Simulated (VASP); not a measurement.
# Na2MgF2 (P1) in VASP: single point with PBE

Aim: the single point of Na2MgF2 with PBE.

Program: VASP 6.6.1. These are calculated values, not measurements. Logs are shortened: lines on timing, memory, paths and dates and some standing lists are left out, and cuts for length are marked.

## (1) The cell of the first run

The typed cell holds 5 atoms: a = 4.104 Å, b = 4.373 Å, c = 6.679 Å, α = 88.88°, β = 85.65°, γ = 87.91°.

## (2) Single point, PBE

Input file INCAR:

```
PREC = Accurate ; ENCUT = 520
EDIFF = 1E-6 ; ISMEAR = -1
SIGMA = 0.1 ; LREAL = False
LASPH = True ; NELM = 120
ALGO = Normal ; ISIF = 2
LWAVE = False ; LCHARG = False
GGA = PE ; NBANDS = 23
GGA_COMPAT = False
```

Input file KPOINTS:

```
regular mesh
0
Gamma
  4 3 2
```

Input file POSCAR:

```
Na2MgF2
1.0
    4.1006040000      0.0764030000      0.1560860000
    0.0764030000      4.3722670000      0.0400350000
    0.2519570000      0.0646240000      6.6743700000
F Mg Na
2 1 2
Direct
    0.2744332228      0.2152011734      0.2218910904
    0.7379231660      0.7954994982      0.7978653719
    0.2386244846      0.7765254081      1.0015622244
    0.1910667247      0.2358597519      0.6427351966
    0.7568239125      0.7672643122      0.3533045001
```

Potentials or basis: VASP PAW PBE potentials, release 64 (F, Mg, Na_pv).

Run with:

```sh
> cat potpaw_PBE.64/F/POTCAR potpaw_PBE.64/Mg/POTCAR potpaw_PBE.64/Na_pv/POTCAR > POTCAR
> mpirun -np 1 vasp_std > vasp.out
```

OUTCAR:

```text
PREC = Accurate
   ENCUT = 520
   EDIFF = 1E-6
   ISMEAR = -1
   LREAL = False
   LASPH = True
   NELM = 120
   ISIF = 2
   GGA = PE

 ion  position               nearest neighbor table
   1  0.274  0.215  0.222-   3 2.46
   2  0.738  0.795  0.798-   3 2.38   3 2.55
   3  0.239  0.777  0.002-   2 2.38   1 2.46   2 2.55   5 2.95   4 3.11
   4  0.191  0.236  0.643-   3 3.11
   5  0.757  0.767  0.353-   3 2.95

  LATTYP: Found a triclinic cell.
 ALAT       =     7.5696927798
 B/A-ratio  =     1.4727065042
 C/A-ratio  =     1.4674301227
 COS(alpha) =     0.0013032487
 COS(beta)  =     0.5038503071
 COS(gamma) =     0.8549963121

  Lattice vectors:

 A1 = (   3.8486470000,   0.0117790000,  -6.5182840000)
 A2 = (   8.0256540000,   4.4604490000,  -6.3221630000)
 A3 = (  -0.4047630000,  -8.8091580000,  -6.7544400000)

Analysis of symmetry for initial positions (statically):
=====================================================================
 Subroutine PRICEL returns:
 Original cell was already a primitive cell.

 Routine SETGRP: Setting up the symmetry group for a
 triclinic supercell.

 Subroutine GETGRP returns: Found  1 space group operations
 (whereof  1 operations were pure point group operations)
 out of a pool of  2 trial point group operations.

The static configuration has the point symmetry C_1 .

Analysis of symmetry for dynamics (positions and initial velocities):
=====================================================================
 Subroutine PRICEL returns:
 Original cell was already a primitive cell.

 Routine SETGRP: Setting up the symmetry group for a
 triclinic supercell.

 Subroutine GETGRP returns: Found  1 space group operations
 (whereof  1 operations were pure point group operations)
 out of a pool of  2 trial point group operations.

The dynamic configuration has the point symmetry C_1 .

 Subroutine INISYM returns: Found  1 space group operations
 (whereof  1 operations are pure point group operations),
 and found     1 'primitive' translations

----------------------------------------------------------------------------------------

                                     Primitive cell

  volume of cell :     119.4444

  direct lattice vectors                    reciprocal lattice vectors
     4.100604000  0.076403000  0.156086000     0.244293974 -0.004184833 -0.009181561
     0.076403000  4.372267000  0.040035000    -0.004184835  0.228806270 -0.002057419
     0.251957000  0.064624000  6.674370000    -0.005687927 -0.001274587  0.150053935

  length of vectors
     4.104284764  4.373117760  6.679436615     0.244502269  0.228853785  0.150167109

  position of ions in fractional coordinates (direct lattice)
     0.274433223  0.215201173  0.221891090
     0.737923166  0.795499498  0.797865372
     0.238624485  0.776525408  0.001562224
     0.191066725  0.235859752  0.642735197
     0.756823913  0.767264312  0.353304500

  ion indices of the primitive-cell ions
   primitive index   ion index
                 1           1
                 2           2
                 3           3
                 4           4
                 5           5

----------------------------------------------------------------------------------------

 KPOINTS: regular mesh

Automatic generation of k-mesh.
 Grid dimensions read from file:
 generate k-points for:    4    3    2

 Generating k-lattice:

  Cartesian coordinates                     Fractional coordinates (reciprocal lattice)
     0.061073494 -0.001046208 -0.002295390     0.250000000 -0.000000000 -0.000000000
    -0.001394945  0.076268757 -0.000685806     0.000000000  0.333333333  0.000000000
    -0.002843964 -0.000637293  0.075026967    -0.000000000 -0.000000000  0.500000000

  Length of vectors
     0.061125567  0.076284595  0.075083554

  Shift w.r.t. Gamma in fractional coordinates (k-lattice)
     0.000000000  0.000000000  0.000000000

 Subroutine IBZKPT returns following result:
 ===========================================

 Found     14 irreducible k-points:

 Following reciprocal coordinates:
            Coordinates               Weight
  0.000000  0.000000  0.000000      1.000000
  0.250000 -0.000000  0.000000      2.000000
  0.500000 -0.000000  0.000000      1.000000
 -0.000000  0.333333  0.000000      2.000000
  0.250000  0.333333  0.000000      2.000000
  0.500000  0.333333 -0.000000      2.000000
 -0.250000  0.333333  0.000000      2.000000
 -0.000000  0.000000  0.500000      1.000000
  0.250000 -0.000000  0.500000      2.000000
  0.500000  0.000000  0.500000      1.000000
 -0.000000  0.333333  0.500000      2.000000
  0.250000  0.333333  0.500000      2.000000
  0.500000  0.333333  0.500000      2.000000
 -0.250000  0.333333  0.500000      2.000000
   k-points           NKPTS =     14   k-points in BZ     NKDIM =     14   number of bands    NBANDS=     23
   number of dos      NEDOS =    301   number of ions     NIONS =      5
   total plane-waves  NPLWV =  57600
   dimension x,y,z NGX =    32 NGY =   36 NGZ =   50
   dimension x,y,z NGXF=    64 NGYF=   72 NGZF=  100
   ions per type =               2   1   2
   NGX,Y,Z   is equivalent  to a cutoff of  12.96, 13.69, 12.44 a.u.
   NGXF,Y,Z  is equivalent  to a cutoff of  25.92, 27.37, 24.89 a.u.
 SYSTEM =  unknown system
   PREC   = accura    normal or accurate (medium, high low for compatibility)
   ISTART =      0    job   : 0-new  1-cont  2-samecut
   ICHARG =      2    charge: 1-file 2-atom 10-const
   ISPIN  =      1    spin polarized calculation?
   LNONCOLLINEAR =      F non collinear calculations
   LSORBIT =      F    spin-orbit coupling
   LASPH  =      T    aspherical Exc in radial PAW
   ENCUT  =  520.0 eV  38.22 Ry    6.18 a.u.   7.63  8.13 12.42*2*pi/ulx,y,z
   NELM   =    120;   NELMIN=  2; NELMDL= -5     # of ELM steps
   EDIFF  = 0.1E-05   stopping-criterion for ELM
   LREAL  =      F    real-space projection
   EDIFFG = 0.1E-04   stopping-criterion for IOM
   NSW    =      0    number of steps for IOM
   IBRION =     -1    ionic relax: 0-MD 1-quasi-New 2-CG
   NFREE  =      0    steps in history (QN), initial steepest desc. (CG)
   ISIF   =      2    stress and relaxation
   ISYM   =      2    0-nonsym 1-usesym 2-fastsym
   POTIM  = 0.5000    time-step for ionic-motion
   TEBEG  =    0.0;   TEEND  =   0.0 temperature during run
   PSTRESS=    0.0 pullay stress
   NELECT =      30.0000    total number of electrons
   NUPDOWN=      -1.0000    fix difference up-down
   EMIN   =  10.00;   EMAX   =-10.00  energy-range for DOS
   EFERMI =   0.00;   METHOD = LEGACY
   ISMEAR =    -1;   SIGMA  =   0.10  broadening in eV -4-tet -1-fermi 0-gaus
   EFERMI_NEDOS =   21; number of points for ismear=-14 and -15
   IALGO  =     38    algorithm
   IMIX   =      4    mixing-type and parameters
     AMIX     =   0.40;   BMIX     =  1.00
     AMIX_MAG =   1.60;   BMIX_MAG =  1.00
  volume/ion in A,a.u.               =      23.89       161.21
  Fermi-wavevector in a.u.,A,eV,Ry     =   1.032904  1.951906 14.515933  1.066891
  Thomas-Fermi vector in A             =   2.167125
   LORBIT       =      0    0 simple, 1 ext, 2 COOP (PROOUT), +10 PAW based schemes
   GGA     = PE    functional components
   LHFCALC =     F    Hartree Fock is set to
   AEXX    =    0.0000 exact exchange contribution
   IVDW    =     0    specifies the selected vdW correction
   LEPSILON=     F    determine dielectric tensor
   LRPA    =     F    only Hartree local field effects (RPA)
 non-spin polarized calculation
  energy-cutoff  :      520.00
  volume of cell :      119.44
 maximum number of plane-waves:      3235
 NGX is ok and might be reduce to    32
   NGX = 15   NGY = 17   NGZ = 25

 number of electron      29.9999998 magnetization

 Free energy of the ion-electron system (eV)
  ---------------------------------------------------
  ext. energy  EPLUGINS =         0.00000000
  ---------------------------------------------------
  free energy    TOTEN  =       -15.07378395 eV

  energy without entropy =      -15.04061119  energy(sigma->0) =      -15.05719757

 E-fermi :   0.9888     XC(G=0):  -7.1591

 val. band max:        0.9281222987   @ k =   0.5000   0.0000   0.5000
 cond. band min:       1.2833941974   @ k =   0.2500   0.3333   0.5000
 fundamental gap:      0.3552718986
 Fermi energy:         0.9888055298

 k-point     1 :       0.0000    0.0000    0.0000
  band No.  band energies     occupation
      1     -24.5049      2.00000
      2     -24.4909      2.00000
      3     -24.4783      2.00000
      4     -24.4114      2.00000
      5     -24.3921      2.00000
      6     -24.3825      2.00000
[... 15 lines left out ...]
     22       8.0944      0.00000
     23       8.3717      0.00000

 k-point     2 :       0.2500   -0.0000    0.0000
  band No.  band energies     occupation
      1     -24.5072      2.00000
      2     -24.4908      2.00000
      3     -24.4795      2.00000
      4     -24.4110      2.00000
      5     -24.3946      2.00000
      6     -24.3833      2.00000
[... 15 lines left out ...]
     22       7.5966      0.00000
     23       8.0022      0.00000

 k-point     3 :       0.5000   -0.0000    0.0000
  band No.  band energies     occupation
      1     -24.5099      2.00000
      2     -24.4905      2.00000
      3     -24.4805      2.00000
      4     -24.4109      2.00000
      5     -24.3971      2.00000
      6     -24.3837      2.00000
[... 15 lines left out ...]
     22       8.1471      0.00000
     23       8.7459      0.00000

 k-point     4 :      -0.0000    0.3333    0.0000
  band No.  band energies     occupation
      1     -24.5056      2.00000
      2     -24.4941      2.00000
      3     -24.4780      2.00000
      4     -24.4103      2.00000
      5     -24.3931      2.00000
      6     -24.3842      2.00000
[... 15 lines left out ...]
     22       8.1354      0.00000
     23       8.9489      0.00000

 k-point     5 :       0.2500    0.3333    0.0000
  band No.  band energies     occupation
      1     -24.5069      2.00000
      2     -24.4943      2.00000
      3     -24.4786      2.00000
      4     -24.4109      2.00000
      5     -24.3950      2.00000
      6     -24.3842      2.00000
[... 15 lines left out ...]
     22       6.9347      0.00000
     23       7.4531      0.00000

 k-point     6 :       0.5000    0.3333   -0.0000
  band No.  band energies     occupation
      1     -24.5092      2.00000
      2     -24.4939      2.00000
      3     -24.4790      2.00000
      4     -24.4114      2.00000
      5     -24.3967      2.00000
      6     -24.3846      2.00000
[... 15 lines left out ...]
     22       6.6091      0.00000
     23       6.9569      0.00000

 k-point     7 :      -0.2500    0.3333    0.0000
  band No.  band energies     occupation
      1     -24.5073      2.00000
      2     -24.4941      2.00000
      3     -24.4788      2.00000
      4     -24.4108      2.00000
      5     -24.3945      2.00000
      6     -24.3850      2.00000
[... 15 lines left out ...]
     22       6.6655      0.00000
     23       7.4381      0.00000

 k-point     8 :      -0.0000    0.0000    0.5000
  band No.  band energies     occupation
      1     -24.5049      2.00000
      2     -24.4909      2.00000
      3     -24.4784      2.00000
      4     -24.4117      2.00000
      5     -24.3921      2.00000
      6     -24.3825      2.00000
[... 15 lines left out ...]
     22       7.1876      0.00000
     23       7.2564      0.00000

 k-point     9 :       0.2500   -0.0000    0.5000
  band No.  band energies     occupation
      1     -24.5073      2.00000
      2     -24.4908      2.00000
      3     -24.4797      2.00000
      4     -24.4112      2.00000
      5     -24.3946      2.00000
      6     -24.3833      2.00000
[... 15 lines left out ...]
     22       7.4622      0.00000
     23       8.1239      0.00000

 k-point    10 :       0.5000    0.0000    0.5000
  band No.  band energies     occupation
      1     -24.5100      2.00000
      2     -24.4905      2.00000
      3     -24.4807      2.00000
      4     -24.4110      2.00000
      5     -24.3972      2.00000
      6     -24.3837      2.00000
[... 15 lines left out ...]
     22       8.1430      0.00000
     23       8.2807      0.00000

 k-point    11 :      -0.0000    0.3333    0.5000
  band No.  band energies     occupation
      1     -24.5057      2.00000
      2     -24.4942      2.00000
      3     -24.4782      2.00000
      4     -24.4106      2.00000
      5     -24.3931      2.00000
      6     -24.3842      2.00000
[... 15 lines left out ...]
     22       8.2797      0.00000
     23       8.7374      0.00000

 k-point    12 :       0.2500    0.3333    0.5000
  band No.  band energies     occupation
      1     -24.5070      2.00000
      2     -24.4943      2.00000
      3     -24.4787      2.00000
      4     -24.4111      2.00000
      5     -24.3950      2.00000
      6     -24.3843      2.00000
[... 15 lines left out ...]
     22       7.2054      0.00000
     23       7.8973      0.00000

 k-point    13 :       0.5000    0.3333    0.5000
  band No.  band energies     occupation
      1     -24.5093      2.00000
      2     -24.4939      2.00000
      3     -24.4791      2.00000
      4     -24.4116      2.00000
      5     -24.3967      2.00000
      6     -24.3846      2.00000
[... 15 lines left out ...]
     22       6.1394      0.00000
     23       7.1175      0.00000

 k-point    14 :      -0.2500    0.3333    0.5000
  band No.  band energies     occupation
      1     -24.5074      2.00000
      2     -24.4941      2.00000
      3     -24.4789      2.00000
      4     -24.4110      2.00000
      5     -24.3945      2.00000
      6     -24.3850      2.00000
[... 15 lines left out ...]
     22       7.3732      0.00000
     23       8.0481      0.00000

------------------------ aborting loop because EDIFF is reached ----------------------------------------

  FORCE on cell =-STRESS in cart. coord.  units (eV):
  Direction    XX          YY          ZZ          XY          YZ          ZX
  --------------------------------------------------------------------------------------
  -------------------------------------------------------------------------------------
  Total       -3.1969508     -3.1002608     -2.3041200     -0.1614693     -0.6639970      0.0367816
  in kB      -42.8825739    -41.5856133    -30.9065115     -2.1658829     -8.9065804      0.4933730
  external PRESSURE =     -38.4582329 kB  Pullay stress =       0.0000000 kB

 VOLUME and BASIS-vectors are now :
 -----------------------------------------------------------------------------
  energy-cutoff  :      520.00
  volume of cell :      119.44
      direct lattice vectors                 reciprocal lattice vectors
     4.100604000  0.076403000  0.156086000     0.244293974 -0.004184833 -0.009181561
     0.076403000  4.372267000  0.040035000    -0.004184835  0.228806270 -0.002057419
     0.251957000  0.064624000  6.674370000    -0.005687927 -0.001274587  0.150053935

 POSITION                                       TOTAL-FORCE (eV/Angst)
 -----------------------------------------------------------------------------------
      1.19769      0.97622      1.53243        -0.125419     -0.510476      0.001395
      3.28774      3.58608      5.47228        -0.128311      0.132983      0.198090
      1.03823      3.41351      0.07876         0.639253      0.215124     -0.245502
      0.96345      1.08738      4.32912        -0.133233      0.048686     -0.193177
      3.25107      3.43534      2.50693        -0.252290      0.113682      0.239195
 -----------------------------------------------------------------------------------
    total drift:                               -0.000832     -0.000141      0.001660

  FREE ENERGIE OF THE ION-ELECTRON SYSTEM (eV)
  ---------------------------------------------------
  free  energy   TOTEN  =       -15.0737839475 eV

  energy  without entropy=      -15.0406111943  energy(sigma->0) =      -15.05719757
```

Run time: 30 s. Hardware: 1 thread of Intel Xeon 8481C, shared host; peak memory 0.23 GiB.

What came out:

```
Free energy            : -15.0738 eV
Pressure               : -3.8 GPa
Largest force          : 0.718 eV/Å
Band gap on the k mesh : zero (bands 15 and 16 overlap by 1.88 eV)
```

Forces in eV/Å, atoms in the order of the input:
```
F   -0.125 -0.510  0.001
F   -0.128  0.133  0.198
Mg   0.639  0.215 -0.246
Na  -0.133  0.049 -0.193
Na  -0.252  0.114  0.239
```

Levels at points of the mesh, in eV from the Fermi level:
```tsv
k point	band 13	band 14	band 15	band 16	band 17	band 18
(0.00, 0.00, 0.00)	-4.67	-4.36	-2.60	0.87	1.20	4.62
(0.50, 0.00, 0.00)	-4.70	-4.65	-0.39	0.64	2.36	2.47
(0.00, 0.00, 0.50)	-4.73	-4.36	-1.65	-1.15	3.24	5.01
(0.50, 0.00, 0.50)	-4.66	-4.60	-0.06	0.81	1.35	1.61
```

Caveat: the k points lie up to 0.48 Å⁻¹ apart, too coarse for converged energies and pressures of a metal.

The gap in the log of VASP goes by the Fermi energy; the results here count the filled bands.